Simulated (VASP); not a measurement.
# ZrInTe3 (Pm) in VASP: single point with PBE

Aim: the single point of ZrInTe3 with PBE.

All numbers are computed with VASP 6.6.1; they aren't measurements. Logs are shortened: lines on timing, memory, paths and dates and some standing lists are left out, and cuts for length are marked.

### 1 The cell of the first run

Symmetry: Pm, No. 6, monoclinic system. Conventional cell: a = 5.690 Å, b = 5.606 Å, c = 5.717 Å, α = 90.00°, β = 94.54°, γ = 90.00°. Zr (site symmetry m) has 6 Te at 2.83 to 2.90 Å within 3.7 Å. In (site symmetry m) has 8 Te at 3.39 to 4.35 Å and 2 Zr at 4.00 Å within 4.5 Å. Te (site symmetry m) has 2 Zr at 2.86 Å and 1 In at 3.39 Å and 4 Te at 3.81 to 3.82 Å within 3.9 Å. Te (site symmetry m) has 2 Zr at 2.83 to 2.90 Å and 2 In at 3.47 Å and 5 Te at 3.75 to 4.01 Å within 4.1 Å. Te (site symmetry m) has 2 Zr at 2.86 to 2.90 Å and 2 In at 3.41 Å and 5 Te at 3.75 to 4.01 Å within 4.1 Å.

The cell was generated, and may not be a known phase.

### 2 Single point, PBE

INCAR

```
PREC = Accurate
ENCUT = 500
EDIFF = 1E-6
ISMEAR = 0
SIGMA = 0.2
LREAL = F
LASPH = T
NELM = 120
ALGO = Normal
ISIF = 2
LWAVE = F
LCHARG = F
GGA = PE
NBANDS = 30
GGA_COMPAT = F
```

KPOINTS

```
regular mesh
0
Gamma
  3 3 3
```

POSCAR

```
ZrInTe3
1.0
    5.6855904274      0.0000000000     -0.2215578390
    0.0000000000      5.6061896078      0.0000000000
   -0.2303874762      0.0000000000      5.7122378688
Zr In Te
1 1 3
Direct
    0.5367226958      0.0000000000      0.5325156655
    0.8984697467      0.5000000000     -0.0922901212
    0.4594259333      0.5000000000      0.4701069109
    0.5764369649      0.0000000000      0.0413759811
    0.0389416292      0.0000000000      0.6082915437
```

Potentials or basis: VASP PAW PBE potentials, release 64 (Zr_sv, In_d, Te).

On the command line:

```
$ cat potpaw_PBE.64/Zr_sv/POTCAR potpaw_PBE.64/In_d/POTCAR potpaw_PBE.64/Te/POTCAR > POTCAR
$ mpirun -np 1 vasp_std > vasp.out
```

OUTCAR:

```text
PREC = Accurate
   ENCUT = 500
   EDIFF = 1E-6
   ISMEAR = 0
   LREAL = F
   LASPH = T
   NELM = 120
   ISIF = 2
   GGA = PE

 ion  position               nearest neighbor table
   1  0.537  0.000  0.533-   4 2.83   3 2.86   3 2.86   5 2.86   5 2.90   4 2.90
   2  0.898  0.500  0.908-   3 3.39   5 3.41   5 3.41   4 3.47   4 3.47
   3  0.459  0.500  0.470-   1 2.86   1 2.86   2 3.39
   4  0.576  0.000  0.041-   1 2.83   1 2.90   2 3.47   2 3.47
   5  0.039  0.000  0.608-   1 2.86   1 2.90   2 3.41   2 3.41

  LATTYP: Found a simple monoclinic cell.
 ALAT       =     5.6899056569
 B/A-ratio  =     0.9852869179
 C/A-ratio  =     1.0047410888
 COS(beta)  =    -0.0791760574

  Lattice vectors:

 A1 = (   5.6855904274,   0.0000000000,  -0.2215578390)
 A2 = (   0.0000000000,   5.6061896078,   0.0000000000)
 A3 = (  -0.2303874762,   0.0000000000,   5.7122378688)

Analysis of symmetry for initial positions (statically):
=====================================================================
 Subroutine PRICEL returns:
 Original cell was already a primitive cell.

 Routine SETGRP: Setting up the symmetry group for a
 simple monoclinic supercell.

 Subroutine GETGRP returns: Found  2 space group operations
 (whereof  2 operations were pure point group operations)
 out of a pool of  4 trial point group operations.

The static configuration has the point symmetry C_1h.

Analysis of symmetry for dynamics (positions and initial velocities):
=====================================================================
 Subroutine PRICEL returns:
 Original cell was already a primitive cell.

 Routine SETGRP: Setting up the symmetry group for a
 simple monoclinic supercell.

 Subroutine GETGRP returns: Found  2 space group operations
 (whereof  2 operations were pure point group operations)
 out of a pool of  4 trial point group operations.

The dynamic configuration has the point symmetry C_1h.

 Subroutine INISYM returns: Found  2 space group operations
 (whereof  2 operations are pure point group operations),
 and found     1 'primitive' translations

----------------------------------------------------------------------------------------

                                     Primitive cell

  volume of cell :     181.7886

  direct lattice vectors                    reciprocal lattice vectors
     5.685590427  0.000000000 -0.221557839     0.176160096  0.000000000  0.007104935
     0.000000000  5.606189608  0.000000000     0.000000000  0.178374274  0.000000000
    -0.230387476  0.000000000  5.712237869     0.006832637  0.000000000  0.175338313

  length of vectors
     5.689905657  5.606189608  5.716882005     0.176303317  0.178374274  0.175471391

  position of ions in fractional coordinates (direct lattice)
     0.536722696  0.000000000  0.532515666
     0.898469747  0.500000000  0.907709879
     0.459425933  0.500000000  0.470106911
     0.576436965  0.000000000  0.041375981
     0.038941629  0.000000000  0.608291544

  ion indices of the primitive-cell ions
   primitive index   ion index
                 1           1
                 2           2
                 3           3
                 4           4
                 5           5

----------------------------------------------------------------------------------------

 KPOINTS: regular mesh

Automatic generation of k-mesh.
 Grid dimensions read from file:
 generate k-points for:    3    3    3

 Generating k-lattice:

  Cartesian coordinates                     Fractional coordinates (reciprocal lattice)
     0.058720032  0.000000000  0.002368312     0.333333333  0.000000000 -0.000000000
     0.000000000  0.059458091  0.000000000     0.000000000  0.333333333  0.000000000
     0.002277546  0.000000000  0.058446104    -0.000000000  0.000000000  0.333333333

  Length of vectors
     0.058767772  0.059458091  0.058490464

  Shift w.r.t. Gamma in fractional coordinates (k-lattice)
     0.000000000  0.000000000  0.000000000

 Subroutine IBZKPT returns following result:
 ===========================================

 Found     10 irreducible k-points:

 Following reciprocal coordinates:
            Coordinates               Weight
  0.000000  0.000000  0.000000      1.000000
  0.333333  0.000000  0.000000      2.000000
  0.000000  0.333333  0.000000      2.000000
  0.333333  0.333333  0.000000      4.000000
 -0.000000  0.000000  0.333333      2.000000
  0.333333  0.000000  0.333333      2.000000
 -0.333333  0.000000  0.333333      2.000000
 -0.000000  0.333333  0.333333      4.000000
  0.333333  0.333333  0.333333      4.000000
 -0.333333  0.333333  0.333333      4.000000
   k-points           NKPTS =     10   k-points in BZ     NKDIM =     10   number of bands    NBANDS=     30
   number of dos      NEDOS =    301   number of ions     NIONS =      5
   total plane-waves  NPLWV =  74088
   dimension x,y,z NGX =    42 NGY =   42 NGZ =   42
   dimension x,y,z NGXF=    84 NGYF=   84 NGZF=   84
   ions per type =               1   1   3
   NGX,Y,Z   is equivalent  to a cutoff of  12.27, 12.45, 12.21 a.u.
   NGXF,Y,Z  is equivalent  to a cutoff of  24.54, 24.91, 24.43 a.u.
 SYSTEM =  unknown system
   PREC   = accura    normal or accurate (medium, high low for compatibility)
   ISTART =      0    job   : 0-new  1-cont  2-samecut
   ICHARG =      2    charge: 1-file 2-atom 10-const
   ISPIN  =      1    spin polarized calculation?
   LNONCOLLINEAR =      F non collinear calculations
   LSORBIT =      F    spin-orbit coupling
   LASPH  =      T    aspherical Exc in radial PAW
   ENCUT  =  500.0 eV  36.75 Ry    6.06 a.u.  10.37 10.22 10.42*2*pi/ulx,y,z
   NELM   =    120;   NELMIN=  2; NELMDL= -5     # of ELM steps
   EDIFF  = 0.1E-05   stopping-criterion for ELM
   LREAL  =      F    real-space projection
   EDIFFG = 0.1E-04   stopping-criterion for IOM
   NSW    =      0    number of steps for IOM
   IBRION =     -1    ionic relax: 0-MD 1-quasi-New 2-CG
   NFREE  =      0    steps in history (QN), initial steepest desc. (CG)
   ISIF   =      2    stress and relaxation
   ISYM   =      2    0-nonsym 1-usesym 2-fastsym
   POTIM  = 0.5000    time-step for ionic-motion
   TEBEG  =    0.0;   TEEND  =   0.0 temperature during run
   PSTRESS=    0.0 pullay stress
   NELECT =      43.0000    total number of electrons
   NUPDOWN=      -1.0000    fix difference up-down
   EMIN   =  10.00;   EMAX   =-10.00  energy-range for DOS
   EFERMI =   0.00;   METHOD = LEGACY
   ISMEAR =     0;   SIGMA  =   0.20  broadening in eV -4-tet -1-fermi 0-gaus
   EFERMI_NEDOS =   21; number of points for ismear=-14 and -15
   IALGO  =     38    algorithm
   IMIX   =      4    mixing-type and parameters
     AMIX     =   0.40;   BMIX     =  1.00
     AMIX_MAG =   1.60;   BMIX_MAG =  1.00
  volume/ion in A,a.u.               =      36.36       245.35
  Fermi-wavevector in a.u.,A,eV,Ry     =   1.012454  1.913261 13.946841  1.025064
  Thomas-Fermi vector in A             =   2.145565
   LORBIT       =      0    0 simple, 1 ext, 2 COOP (PROOUT), +10 PAW based schemes
   GGA     = PE    functional components
   LHFCALC =     F    Hartree Fock is set to
   AEXX    =    0.0000 exact exchange contribution
   IVDW    =     0    specifies the selected vdW correction
   LEPSILON=     F    determine dielectric tensor
   LRPA    =     F    only Hartree local field effects (RPA)
 non-spin polarized calculation
 Gauss-broadening in eV      SIGMA  =   0.20
  energy-cutoff  :      500.00
  volume of cell :      181.79
 maximum number of plane-waves:      4627
 NGX is ok and might be reduce to    42

 number of electron      43.0000008 magnetization

 Free energy of the ion-electron system (eV)
  ---------------------------------------------------
  ext. energy  EPLUGINS =         0.00000000
  ---------------------------------------------------
  free energy    TOTEN  =       -22.26076318 eV

  energy without entropy =      -22.17953069  energy(sigma->0) =      -22.22014693

 E-fermi :   4.3517     XC(G=0):  -8.6147

 val. band max:        4.2891349779   @ k =   0.0000   0.3333   0.0000
 cond. band min:       4.4717607267   @ k =  -0.3333   0.0000   0.3333
 fundamental gap:      0.1826257488
 Fermi energy:         4.3517064782

 k-point     1 :       0.0000    0.0000    0.0000
  band No.  band energies     occupation
      1     -45.2560      2.00000
      2     -23.3085      2.00000
      3     -23.2759      2.00000
      4     -23.2758      2.00000
      5      -9.4816      2.00000
      6      -9.4742      2.00000
[... 22 lines left out ...]
     29       8.0316      0.00000
     30       8.2778      0.00000

 k-point     2 :       0.3333    0.0000    0.0000
  band No.  band energies     occupation
      1     -45.2561      2.00000
      2     -23.3087      2.00000
      3     -23.2763      2.00000
      4     -23.2757      2.00000
      5      -9.4824      2.00000
      6      -9.4732      2.00000
[... 22 lines left out ...]
     29       7.6370      0.00000
     30       8.3964      0.00000

 k-point     3 :       0.0000    0.3333    0.0000
  band No.  band energies     occupation
      1     -45.2561      2.00000
      2     -23.3083      2.00000
      3     -23.2773      2.00000
      4     -23.2757      2.00000
      5      -9.4798      2.00000
      6      -9.4741      2.00000
[... 22 lines left out ...]
     29       8.0504      0.00000
     30       8.2850      0.00000

 k-point     4 :       0.3333    0.3333    0.0000
  band No.  band energies     occupation
      1     -45.2562      2.00000
      2     -23.3084      2.00000
      3     -23.2772      2.00000
      4     -23.2762      2.00000
      5      -9.4807      2.00000
      6      -9.4738      2.00000
[... 154 lines left out ...]
     29       8.4282      0.00000
     30       9.0587      0.00000

 k-point     9 :       0.3333    0.3333    0.3333
  band No.  band energies     occupation
      1     -45.2563      2.00000
      2     -23.3085      2.00000
      3     -23.2770      2.00000
      4     -23.2761      2.00000
      5      -9.4823      2.00000
      6      -9.4738      2.00000
[... 22 lines left out ...]
     29       8.7776      0.00000
     30       8.8937      0.00000

 k-point    10 :      -0.3333    0.3333    0.3333
  band No.  band energies     occupation
      1     -45.2563      2.00000
      2     -23.3085      2.00000
      3     -23.2769      2.00000
      4     -23.2761      2.00000
      5      -9.4827      2.00000
      6      -9.4739      2.00000
[... 22 lines left out ...]
     29       8.8381      0.00000
     30       9.2047      0.00000

------------------------ aborting loop because EDIFF is reached ----------------------------------------

  FORCE on cell =-STRESS in cart. coord.  units (eV):
  Direction    XX          YY          ZZ          XY          YZ          ZX
  --------------------------------------------------------------------------------------
  -------------------------------------------------------------------------------------
  Total       -0.0078086     -0.2061907      0.2083640      0.0000000      0.0000000     -0.2962462
  in kB       -0.0688203     -1.8172434      1.8363981      0.0000000      0.0000000     -2.6109394
  external PRESSURE =      -0.0165552 kB  Pullay stress =       0.0000000 kB

 VOLUME and BASIS-vectors are now :
 -----------------------------------------------------------------------------
  energy-cutoff  :      500.00
  volume of cell :      181.79
      direct lattice vectors                 reciprocal lattice vectors
     5.685590427  0.000000000 -0.221557839     0.176160096  0.000000000  0.007104935
     0.000000000  5.606189608  0.000000000     0.000000000  0.178374274  0.000000000
    -0.230387476  0.000000000  5.712237869     0.006832637  0.000000000  0.175338313

 POSITION                                       TOTAL-FORCE (eV/Angst)
 -----------------------------------------------------------------------------------
      2.92890      0.00000      2.92294        -0.049159      0.000000     -0.008190
      4.89921      2.80309      4.98599         0.020883      0.000000      0.056158
      2.50380      2.80309      2.58357        -0.045524      0.000000     -0.064428
      3.26785      0.00000      0.10864         0.060013      0.000000      0.056613
      0.08126      0.00000      3.46608         0.013787      0.000000     -0.040152
 -----------------------------------------------------------------------------------
    total drift:                                0.000779      0.000000      0.001066

  FREE ENERGIE OF THE ION-ELECTRON SYSTEM (eV)
  ---------------------------------------------------
  free  energy   TOTEN  =       -22.2607631752 eV

  energy  without entropy=      -22.1795306918  energy(sigma->0) =      -22.22014693
```

It used 75 s of CPU time on 1 thread of Intel Xeon 8481C, with other jobs on the host.

Results:

| Quantity | Value |
| --- | --- |
| Free energy | -22.2608 eV |
| Pressure | 0.0 GPa |
| Largest force | 0.083 eV/Å |
| Band gap on the k mesh | zero (an odd number of electrons rules out a gap without spin polarisation) |

Forces in eV/Å, atoms in the order of the input:
```
Zr  -0.049  0.000 -0.008
In   0.021  0.000  0.056
Te  -0.046  0.000 -0.064
Te   0.060  0.000  0.057
Te   0.014  0.000 -0.040
```

Stress tensor (GPa, compression positive):
```
-0.01  0.00 -0.26
 0.00 -0.18  0.00
-0.26  0.00  0.18
```

Caveat: the k points lie up to 0.37 Å⁻¹ apart, too coarse for converged energies and pressures of a metal; spin-orbit coupling is left out, which moves the levels of the heavy elements; an odd number of electrons without spin polarisation forces a metal; a magnetic or distorted state may lie lower.

The gap in the log of VASP goes by the Fermi energy; the results here count the filled bands.